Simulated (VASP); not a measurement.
Crystal: MnO.

```
CELL_PARAMETERS angstrom
0.00000 2.22391 2.22391
2.22391 0.00000 2.22391
2.22391 2.22391 0.00000
ATOMIC_POSITIONS crystal
Mn 0.00000 0.00000 0.00000
O 0.50000 0.50000 0.50000
```

Base run:

```yaml
Program: VASP 6.6.1
Functional: HF
Potentials_or_basis: VASP PAW PBE potentials, release 64 (Mn_pv, O)
Cutoff: 520 eV
k_mesh: 6 × 6 × 6
Occupations: fermi-dirac, width 0.05 eV
Spin: collinear spin, ferromagnetic start
Starting_moments: "[4.0, 0.0] μB"
```

Its results: band gap on the k mesh 11.02 eV (least direct gap 12.66 eV); pressure 9.0 GPa; net moment 5.00 μB per cell; site moments Mn +4.72; O +0.13 μB.

Q: The run is repeated on the same cell with these changes: k mesh from 6 × 6 × 6 to 5 × 5 × 5. What comes out?

A: Band gap on the k mesh 11.25 eV (least direct gap 12.70 eV); pressure 8.9 GPa; net moment 5.00 μB per cell; site moments Mn +4.72; O +0.13 μB.

Caveats: some runs use coarse meshes; the PAW data sets were made with another functional, which shifts forces and pressure a little; a cell with one magnetic atom can't hold antiferromagnetic order, which such compounds often take; the cell stands under pressure (at least some runs); an odd mesh through Γ misses points on the zone boundary, where band edges can lie (at least some runs).

Of two timed runs behind this (HF single point; inputs of 2 atoms), the shorter took 19 min of wall time and the longer 36 min, on one MPI rank of Intel Xeon 6975P-C (Granite Rapids). Launch command: `mpirun -np 1 vasp_std > vasp.out`. The hosts were shared with other jobs.
